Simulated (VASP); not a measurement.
# Ga2SbAs (P3m1) in VASP: notebook

The runs below take Ga2SbAs through relaxation of cell and atoms, with PBE.

Everything below comes from runs of VASP 6.6.1. Logs are shortened: lines on timing, memory, paths and dates and some standing lists are left out, and cuts for length are marked.

## Step 1: The cell of the first run

Symmetry: P3m1, No. 156, trigonal system. Conventional cell: a = 4.220 Å, b = 4.220 Å, c = 6.960 Å, α = 90.00°, β = 90.00°, γ = 120.00°. Within 3.4 Å of Ga (site symmetry 3m) lie 3 As at 2.56 Å and 1 Sb at 2.70 Å. Within 3.3 Å of Ga (site symmetry 3m) lie 1 As at 2.50 Å and 3 Sb at 2.63 Å. Within 3.5 Å of Sb (site symmetry 3m) lie 4 Ga at 2.63 to 2.70 Å. As (site symmetry 3m) has 4 Ga at 2.50 to 2.56 Å within 3.3 Å.

## Step 2: Relaxation of cell and atoms, PBE

Contents of INCAR:

```
PREC = Accurate
ENCUT = 500
EDIFF = 1E-7
ISMEAR = -1
SIGMA = 0.15
LREAL = False
LASPH = True
NELM = 120
ALGO = Normal
ISIF = 3
LWAVE = False
LCHARG = False
GGA = PE
IBRION = 2
NSW = 80
EDIFFG = -0.001
GGA_COMPAT = False
NELMIN = 4
```

Contents of KPOINTS:

```
Automatic mesh
0
Gamma
  12 12 6
```

Contents of POSCAR:

```
Ga2SbAs
1.0
    4.2197654262      0.0000000000      0.0000000000
   -2.1098827131      3.6544240571      0.0000000000
    0.0000000000      0.0000000000      6.9603062710
Ga Sb As
2 1 1
Direct
    0.0000000000      0.0000000000      0.4864913553
    0.6666666667      0.3333333333      0.0152202295
    0.0000000000      0.0000000000      0.8737337401
    0.6666666667      0.3333333333      0.3743546752
```

Potentials or basis: VASP PAW PBE potentials, release 64 (Ga_d, Sb, As).

Started as:

```sh
> cat potpaw_PBE.64/Ga_d/POTCAR potpaw_PBE.64/Sb/POTCAR potpaw_PBE.64/As/POTCAR > POTCAR
> mpirun -np 1 vasp_std > vasp.out
```

OUTCAR:

```text
PREC = Accurate
   ENCUT = 500
   EDIFF = 1E-7
   ISMEAR = -1
   LREAL = False
   LASPH = True
   NELM = 120
   ISIF = 3
   GGA = PE
   IBRION = 2
   NSW = 80
   EDIFFG = -0.001
   NELMIN = 4

 ion  position               nearest neighbor table
   1  0.000  0.000  0.486-   4 2.56   4 2.56   4 2.56   3 2.70
   2  0.667  0.333  0.015-   4 2.50   3 2.63   3 2.63   3 2.63
   3  0.000  0.000  0.874-   2 2.63   2 2.63   2 2.63   1 2.70
   4  0.667  0.333  0.374-   2 2.50   1 2.56   1 2.56   1 2.56

  LATTYP: Found a hexagonal cell.
 ALAT       =     4.2197654262
 C/A-ratio  =     1.6494533625

  Lattice vectors:

 A1 = (   4.2197654262,   0.0000000000,   0.0000000000)
 A2 = (  -2.1098827131,   3.6544240571,   0.0000000000)
 A3 = (   0.0000000000,   0.0000000000,   6.9603062710)

Analysis of symmetry for initial positions (statically):
=====================================================================
 Subroutine PRICEL returns:
 Original cell was already a primitive cell.

 Routine SETGRP: Setting up the symmetry group for a
 hexagonal supercell.

 Subroutine GETGRP returns: Found  6 space group operations
 (whereof  6 operations were pure point group operations)
 out of a pool of 24 trial point group operations.

The static configuration has the point symmetry C_3v.

Analysis of symmetry for dynamics (positions and initial velocities):
=====================================================================
 Subroutine PRICEL returns:
 Original cell was already a primitive cell.

 Routine SETGRP: Setting up the symmetry group for a
 hexagonal supercell.

 Subroutine GETGRP returns: Found  6 space group operations
 (whereof  6 operations were pure point group operations)
 out of a pool of 24 trial point group operations.

The dynamic configuration has the point symmetry C_3v.

 Subroutine INISYM returns: Found  6 space group operations
 (whereof  6 operations are pure point group operations),
 and found     1 'primitive' translations

----------------------------------------------------------------------------------------

                                     Primitive cell

  volume of cell :     107.3336

  direct lattice vectors                    reciprocal lattice vectors
     4.219765426  0.000000000  0.000000000     0.236979997  0.136820465  0.000000000
    -2.109882713  3.654424057  0.000000000     0.000000000  0.273640931  0.000000000
     0.000000000  0.000000000  6.960306271     0.000000000  0.000000000  0.143671839

  length of vectors
     4.219765426  4.219765426  6.960306271     0.273640931  0.273640931  0.143671839

  position of ions in fractional coordinates (direct lattice)
     0.000000000  0.000000000  0.486491355
     0.666666667  0.333333333  0.015220230
     0.000000000  0.000000000  0.873733740
     0.666666667  0.333333333  0.374354675

  ion indices of the primitive-cell ions
   primitive index   ion index
                 1           1
                 2           2
                 3           3
                 4           4

----------------------------------------------------------------------------------------

 KPOINTS: Automatic mesh

Automatic generation of k-mesh.
 Grid dimensions read from file:
 generate k-points for:   12   12    6

 Generating k-lattice:

  Cartesian coordinates                     Fractional coordinates (reciprocal lattice)
     0.019748333  0.011401705  0.000000000     0.083333333  0.000000000  0.000000000
     0.000000000  0.022803411  0.000000000     0.000000000  0.083333333  0.000000000
     0.000000000  0.000000000  0.023945306     0.000000000  0.000000000  0.166666667

  Length of vectors
     0.022803411  0.022803411  0.023945306

  Shift w.r.t. Gamma in fractional coordinates (k-lattice)
     0.000000000  0.000000000  0.000000000

 Subroutine IBZKPT returns following result:
 ===========================================

 Found    100 irreducible k-points:

 Following reciprocal coordinates:
            Coordinates               Weight
  0.000000  0.000000  0.000000      1.000000
  0.083333  0.000000  0.000000      6.000000
  0.166667  0.000000  0.000000      6.000000
  0.250000 -0.000000  0.000000      6.000000
  0.333333  0.000000  0.000000      6.000000
  0.416667 -0.000000  0.000000      6.000000
[... 16 lines left out ...]
  0.166667  0.000000  0.166667      6.000000
  0.000000  0.166667  0.166667      6.000000
 [... further k-points ...]
   k-points           NKPTS =    100   k-points in BZ     NKDIM =    100   number of bands    NBANDS=     22
   number of dos      NEDOS =    301   number of ions     NIONS =      4
   total plane-waves  NPLWV =  55296
   dimension x,y,z NGX =    32 NGY =   32 NGZ =   54
   dimension x,y,z NGXF=    64 NGYF=   64 NGZF=  108
   ions per type =               2   1   1
   NGX,Y,Z   is equivalent  to a cutoff of  12.61, 12.61, 12.90 a.u.
   NGXF,Y,Z  is equivalent  to a cutoff of  25.21, 25.21, 25.80 a.u.
 SYSTEM =  unknown system
   PREC   = accura    normal or accurate (medium, high low for compatibility)
   ISTART =      0    job   : 0-new  1-cont  2-samecut
   ICHARG =      2    charge: 1-file 2-atom 10-const
   ISPIN  =      1    spin polarized calculation?
   LNONCOLLINEAR =      F non collinear calculations
   LSORBIT =      F    spin-orbit coupling
   LASPH  =      T    aspherical Exc in radial PAW
   ENCUT  =  500.0 eV  36.75 Ry    6.06 a.u.   7.69  7.69 12.69*2*pi/ulx,y,z
   NELM   =    120;   NELMIN=  4; NELMDL= -5     # of ELM steps
   EDIFF  = 0.1E-06   stopping-criterion for ELM
   LREAL  =      F    real-space projection
   EDIFFG = -.1E-02   stopping-criterion for IOM
   NSW    =     80    number of steps for IOM
   IBRION =      2    ionic relax: 0-MD 1-quasi-New 2-CG
   NFREE  =      1    steps in history (QN), initial steepest desc. (CG)
   ISIF   =      3    stress and relaxation
   ISYM   =      2    0-nonsym 1-usesym 2-fastsym
   POTIM  = 0.5000    time-step for ionic-motion
   TEBEG  =    0.0;   TEEND  =   0.0 temperature during run
   PSTRESS=    0.0 pullay stress
   NELECT =      36.0000    total number of electrons
   NUPDOWN=      -1.0000    fix difference up-down
   EMIN   =  10.00;   EMAX   =-10.00  energy-range for DOS
   EFERMI =   0.00;   METHOD = LEGACY
   ISMEAR =    -1;   SIGMA  =   0.15  broadening in eV -4-tet -1-fermi 0-gaus
   EFERMI_NEDOS =   21; number of points for ismear=-14 and -15
   IALGO  =     38    algorithm
   IMIX   =      4    mixing-type and parameters
     AMIX     =   0.40;   BMIX     =  1.00
     AMIX_MAG =   1.60;   BMIX_MAG =  1.00
  volume/ion in A,a.u.               =      26.83       181.08
  Fermi-wavevector in a.u.,A,eV,Ry     =   1.137445  2.149460 17.602966  1.293781
  Thomas-Fermi vector in A             =   2.274150
   LORBIT       =      0    0 simple, 1 ext, 2 COOP (PROOUT), +10 PAW based schemes
   GGA     = PE    functional components
   LHFCALC =     F    Hartree Fock is set to
   AEXX    =    0.0000 exact exchange contribution
   IVDW    =     0    specifies the selected vdW correction
   LEPSILON=     F    determine dielectric tensor
   LRPA    =     F    only Hartree local field effects (RPA)
 conjugate gradient relaxation of ions
 non-spin polarized calculation
  energy-cutoff  :      500.00
  volume of cell :      107.33
 maximum number of plane-waves:      2758
 NGX is ok and might be reduce to    32
   NGX = 15   NGY = 15   NGZ = 25

--------------------------------------- Ionic step        1  -------------------------------------------

 number of electron      36.0000000 magnetization

 Free energy of the ion-electron system (eV)
  ---------------------------------------------------
  ext. energy  EPLUGINS =         0.00000000
  ---------------------------------------------------
  free energy    TOTEN  =       -15.46805693 eV

  energy without entropy =      -15.44838010  energy(sigma->0) =      -15.45821852

------------------------ aborting loop because EDIFF is reached ----------------------------------------

  FORCE on cell =-STRESS in cart. coord.  units (eV):
  Direction    XX          YY          ZZ          XY          YZ          ZX
  --------------------------------------------------------------------------------------
  -------------------------------------------------------------------------------------
  Total        0.0990443      0.0990443      0.1096433     -0.0000000      0.0000000      0.0000000
  in kB        1.4784426      1.4784426      1.6366554     -0.0000000      0.0000000      0.0000000
  external PRESSURE =       1.5311802 kB  Pullay stress =       0.0000000 kB
[... 95 lines left out ...]
  FREE ENERGIE OF THE ION-ELECTRON SYSTEM (eV)
  ---------------------------------------------------
  free  energy   TOTEN  =       -15.4682669708 eV

  energy  without entropy=      -15.4481985189  energy(sigma->0) =      -15.45823274

[... ionic steps 4 to 12 ...]

--------------------------------------- Ionic step       13  -------------------------------------------

 number of electron      36.0000001 magnetization

------------------------ aborting loop because EDIFF is reached ----------------------------------------

  FORCE on cell =-STRESS in cart. coord.  units (eV):
  Direction    XX          YY          ZZ          XY          YZ          ZX
  --------------------------------------------------------------------------------------
  -------------------------------------------------------------------------------------
  Total        0.0140191      0.0140191      0.0132435      0.0000000     -0.0000000      0.0000000
  in kB        0.2086927      0.2086927      0.1971467      0.0000000     -0.0000000      0.0000000
  external PRESSURE =       0.2048441 kB  Pullay stress =       0.0000000 kB
[... 61 lines left out ...]
  energy  without entropy=      -15.4479456653  energy(sigma->0) =      -15.45812876

--------------------------------------- Ionic step       15  -------------------------------------------

 number of electron      36.0000001 magnetization

 Free energy of the ion-electron system (eV)
  ---------------------------------------------------
  ext. energy  EPLUGINS =         0.00000000
  ---------------------------------------------------
  free energy    TOTEN  =       -15.46831212 eV

  energy without entropy =      -15.44795320  energy(sigma->0) =      -15.45813266

 E-fermi :   4.2819     XC(G=0):  -9.0957

 val. band max:        4.2675875290   @ k =   0.0000   0.0000   0.0000
 cond. band min:       4.3529295364   @ k =   0.0000   0.0000   0.5000
 fundamental gap:      0.0853420074
 Fermi energy:         4.2818675596

 k-point     1 :       0.0000    0.0000    0.0000
  band No.  band energies     occupation
      1     -11.0336      2.00000
      2     -11.0026      2.00000
      3     -11.0026      2.00000
      4     -10.9617      2.00000
      5     -10.9617      2.00000
      6     -10.7816      2.00000
[... 574 lines left out ...]
      6     -10.7808      2.00000
[... 14 lines left out ...]
     21       7.1145      0.00000
     22       7.7572      0.00000

 [... further k-points ...]

------------------------ aborting loop because EDIFF is reached ----------------------------------------

  FORCE on cell =-STRESS in cart. coord.  units (eV):
  Direction    XX          YY          ZZ          XY          YZ          ZX
  --------------------------------------------------------------------------------------
  -------------------------------------------------------------------------------------
  Total       -0.0002436     -0.0002436     -0.0008418      0.0000000      0.0000000     -0.0000000
  in kB       -0.0036260     -0.0036260     -0.0125303      0.0000000      0.0000000     -0.0000000
  external PRESSURE =      -0.0065941 kB  Pullay stress =       0.0000000 kB
[... 19 lines left out ...]
  FREE ENERGIE OF THE ION-ELECTRON SYSTEM (eV)
  ---------------------------------------------------
  free  energy   TOTEN  =       -15.4683121190 eV

  energy  without entropy=      -15.4479531969  energy(sigma->0) =      -15.45813266

 reached required accuracy - stopping structural energy minimisation
```

Wall time 27 min (1 thread of Oxide Virtual Turin-like, shared host); peak memory 0.38 GiB.

What came out:

* Free energy: -15.4683 eV
* Relaxed volume: 26.91 Å³/atom
* Relaxed cell: a = 4.224 Å, b = 4.224 Å, c = 6.967 Å, α = 90.00°, β = 90.00°, γ = 120.00°
* Space group after relaxing (to 0.1 Å): P3m1 (No. 156)
* Energy gained by relaxing: 0.1 meV/atom
* Ionic steps: 15
* Pressure after relaxing: 0.0 GPa
* Band gap on the k mesh: zero (bands 18 and 19 overlap by 0.09 eV)

The path:
```
step  energy change (eV)  largest force (eV/Å)  pressure (GPa)  volume (Å³)
   1              0.0000                0.0284            0.15       107.33
   2             -0.0002                0.0166           -0.04       107.73
   3             -0.0002                0.0185            0.01       107.69
   4             -0.0002                0.0164           -0.05       107.72
   5             -0.0002                0.0179           -0.03       107.71
   6             -0.0002                0.0086           -0.01       107.68
   7             -0.0003                0.0036            0.00       107.67
   8             -0.0003                0.0066            0.01       107.64
   9             -0.0003                0.0019           -0.02       107.66
  10             -0.0003                0.0033            0.00       107.65
  11             -0.0003                0.0014           -0.01       107.65
  12             -0.0003                0.0021           -0.01       107.65
  13             -0.0003                0.0005            0.02       107.63
  14             -0.0003                0.0017           -0.01       107.64
  15             -0.0003                0.0007            0.00       107.64
```

Final structure:
```xyz
4
Lattice="4.2235 0.0000 0.0000 -2.1118 3.6577 0.0000 0.0000 0.0000 6.9675" Properties=species:S:1:pos:R:3 pbc="T T T"
Ga    0.0000    0.0000    3.3861
Ga    2.1118    1.2192    0.1091
Sb    0.0000    0.0000    6.0862
As    2.1118    1.2192    2.6102
```

Caveat: semilocal functionals underestimate gaps, and a narrow one can read as zero; spin-orbit coupling is left out, which moves the levels of the heavy elements.

[end of part 1 of 2]

The gap in the log of VASP goes by the Fermi energy; the results here count the filled bands.